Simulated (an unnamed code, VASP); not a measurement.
La in VASP and in the unnamed code

File POSCAR:

```
La
1.0
    6.0582866067      0.0000000000      0.0000000000
   -3.0291433033      5.2466301048      0.0000000000
    0.0000000000      0.0000000000      3.6753624699
La
3
Direct
    1.0000000000      1.0000000000      0.0000000000
    0.3333333333      0.6666666667      0.5000000000
    0.6666666667      0.3333333333      0.5000000000
```

The input INCAR.step1:

```
ALGO = Normal
EDIFF = 1E-5
ENCUT = 550
GGA = PE
GGA_COMPAT = False
ISMEAR = -1
LASPH = True
LCHARG = False
LMAXMIX = 6
LREAL = False
LWAVE = True
NBANDS = 24
NELM = 200
PREC = Accurate
SIGMA = 0.1
```

INCAR.step2

```
ALGO = Normal
EDIFF = 1E-6
ENCUT = 550
GGA_COMPAT = False
ISIF = 2
ISMEAR = -1
ISTART = 1
LASPH = True
LCHARG = False
LMAXMIX = 6
LMIXTAU = True
LREAL = False
LWAVE = False
METAGGA = R2SCAN
NBANDS = 24
NELM = 200
PREC = Accurate
SIGMA = 0.1
```

The input KPOINTS:

```
k-points
0
Gamma
  7 7 10
```

Input for the unnamed code:

```yaml
crystal:
  lattice:
    - [6.0582866067, 0.0, 0.0]
    - [-3.0291433033, 5.2466301048, 0.0]
    - [0.0, 0.0, 3.6753624699]
  atoms:
    - { symbol: La, position: [1.0, 1.0, 0.0] }
    - { symbol: La, position: [0.3333333333, 0.6666666667, 0.5] }
    - { symbol: La, position: [0.6666666667, 0.3333333333, 0.5] }
hamiltonian:
  xc: r2scan
  pseudopotentials:
    kind: paw
    paw:
      La: "pseudopotentials/La.paw"
basis:
  ecutwfc: 500
  fft_grid_basis: typed
kpoints:
  mp_grid: { grid: [7, 7, 10], shift: [0, 0, 0] }
magnetization:
  spin_polarized: false
scf:
  occupations: { method: fermi_dirac, width: 0.1 }
  lower_state_search: "off"
output:
  stress: true
  write_density: true
  write_potential: true
  elf: true
  volumetric_format: npy
```

Alike in both runs: task single point; functional r2SCAN; k mesh 7 × 7 × 10; occupations fermi-dirac, width 0.1 eV; no spin polarisation.

```csv
,VASP,unnamed code
version,VASP 6.6.1,unnamed code
potentials or method,"VASP PAW PBE potentials, release 64 (La)","plane waves (500 eV) with PAW, scalar-relativistic"
plane-wave cutoff (eV),550,500
valence electrons in the cell,33,33
```

```csv
,VASP,unnamed code,unnamed code less VASP
pressure (GPa),-0.9,-0.9,-0.04
"traceless stress, the component that is largest in VASP (GPa)",0.20,0.20,+0.006
```

VASP's potentials were made for PBE, not for r2SCAN. With one functional, cell and mesh, what is left measures potentials, basis and numerics.

Spin-orbit coupling is off throughout.

How long it took:

|  | VASP | unnamed code |
| --- | --- | --- |
| wall time | not given | 40 s |
| run on | 1 core | 1 thread |
| processor | AMD EPYC 9R45 (Zen 5) | Intel Xeon Platinum 8259CL (Skylake/Cascade Lake) |
| launch command | `mpirun -np 1 vasp_std > vasp.out` | `dft run input.yaml --threads 1 --pin off --max-ram 3584MiB --backend cpu --events-out ev --progress --plain --runs-dir out` |

Each run was timed once on a host shared with other jobs, which can slow it. A run may also have computed things that aren't shown. The unnamed code was a development build. These times show the scale of the cost.
